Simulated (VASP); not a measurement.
Zn3CdSe4, 8 atoms in the cell. The typed cell holds 8 atoms: a = 5.606 Å, b = 5.606 Å, c = 5.606 Å, α = 90.00°, β = 90.00°, γ = 90.00°. 

```yaml
Program: VASP 6.6.1
Task: single point
Functional: PBEsol
Potentials_or_basis: VASP PAW PBE potentials, release 64 (Zn, Cd, Se)
Cutoff: 400 eV
k_mesh: 2 × 2 × 2
Occupations: gaussian, width 0.01 eV
Spin: no spin polarisation
Dipole_correction: no
Further_INCAR_settings: ALGO = Normal; EDIFF = 1e-06; NBANDS = 46
```

Potentials or basis: VASP PAW PBE potentials, release 64 (Zn, Cd, Se).

Run with:

```sh
$ cat potpaw_PBE.64/Zn/POTCAR potpaw_PBE.64/Cd/POTCAR potpaw_PBE.64/Se/POTCAR > POTCAR
$ mpirun -np 1 vasp_std > vasp.out
```

Hardware: 1 thread of Intel(R) Xeon(R) Processor (Emerald Rapids) (shared host).

**Question.** Estimate the wall time of this run.

**Answer.** Wall time 57 s on 1 thread of Intel(R) Xeon(R) Processor (Emerald Rapids), on a shared host, peak memory 0.25 GiB. Counts: scf iterations 14, k points 8.
